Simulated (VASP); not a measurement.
HgTe: single point with PBEsol

HgTe:

```
Hg Te
1.0
     0.00000    3.41868    3.09309
     3.41868    0.00000    3.09309
     3.41868    3.41868    0.00000
Hg Te
1 1
Direct
  0.00000 0.00000 0.00000
  0.75000 0.75000 0.75000
```

This cell differs from its parent crystal: strain +0.050 along x and y, -0.050 along z.

```yaml
Program: VASP 6.6.1
Task: single point
Functional: PBEsol
Potentials_or_basis: VASP PAW PBE potentials, release 64 (Hg, Te)
Cutoff: 520 eV
k_mesh: 16 × 16 × 16
Occupations: gaussian, width 0.15 eV
Spin: no spin polarisation
Dipole_correction: no
Further_INCAR_settings: ALGO = Normal; EDIFF = 1e-07; NBANDS = 16
```

```json
{
 "Pressure": "-1.8 GPa",
 "Band gap on the k mesh": "0.10 eV (least direct gap 0.24 eV)"
}
```

Stress tensor (GPa, compression positive):
```
-2.30  0.00  0.00
 0.00 -2.30  0.00
 0.00  0.00 -0.83
```

Levels at points of the mesh, in eV from the valence-band top:
```csv
k point,band 5,band 6,band 7,band 8,band 9,band 10,band 11,band 12,band 13,band 14
"(0.00, 0.00, 0.00)",-6.58,-6.52,-1.05,-0.16,-0.16,0.10,4.29,4.31,4.31,6.30
"(0.50, 0.00, 0.00)",-6.53,-6.29,-5.12,-1.11,-0.73,0.53,4.76,5.30,6.69,7.55
"(0.50, 0.50, 0.00)",-6.50,-6.09,-4.85,-2.30,-2.30,1.36,2.30,8.17,8.49,8.49
"(0.50, 0.00, 0.50)",-6.50,-6.23,-5.26,-2.01,-1.80,2.04,2.63,7.55,8.03,8.47
```

Run time: 10 min on 1 thread of Oxide Virtual Turin-like Processor, with other jobs on the host, peak memory 0.5 GiB.

Caveat: the cell differs from its parent crystal (strain +0.050 along x and y, -0.050 along z); the smearing spreads over this small gap; the PAW data sets were made with another functional, which shifts forces and pressure a little; spin-orbit coupling is left out, which moves the levels of the heavy elements. A k mesh can miss the band edges.
